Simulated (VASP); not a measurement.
Slab: CdF2, a slab with vacuum.

```
Cd F
1.0
     3.50420    0.00000    0.00000
    -1.75210    3.03472    0.00000
     0.00000    0.00000   28.25484
Cd F
1 2
Direct
  0.00000 0.00000 0.31853
  0.33333 0.66667 0.35316
  0.66667 0.33333 0.28389
```

Base run:

- Program: VASP 6.6.1
- Functional: PBE
- Potentials or basis: VASP PAW PBE potentials, release 64 (Cd, F)
- Cutoff: 520 eV
- k mesh: 12 × 12 × 1
- Occupations: gaussian, width 0.01 eV
- Spin: no spin polarisation

Its results: band gap on the k mesh 3.91 eV, direct; largest force 0.371 eV/Å.

Task: The run is repeated on the same cell with these changes: functional from PBE to r2SCAN; further incar settings from ALGO = Normal; EDIFF = 1e-06; NBANDS = 20 to ALGO = Normal; EDIFF = 1e-07; NBANDS = 20. What comes out?

Result: Band gap on the k mesh 4.59 eV, direct; largest force 0.093 eV/Å.

Caveats: the PAW data sets were made with another functional, which shifts forces and pressure a little (some runs).

A k mesh can miss the band edges.

Wall time of the runs with 3 atoms in the input: PBE single point, 76 s; r2SCAN single point, 6.6 min. They ran on one MPI rank of Intel Xeon 6975P-C (Granite Rapids). Launch command: `mpirun -np 1 vasp_std > vasp.out`. This isn't a like-for-like benchmark. The hosts were shared, so the times are rough.
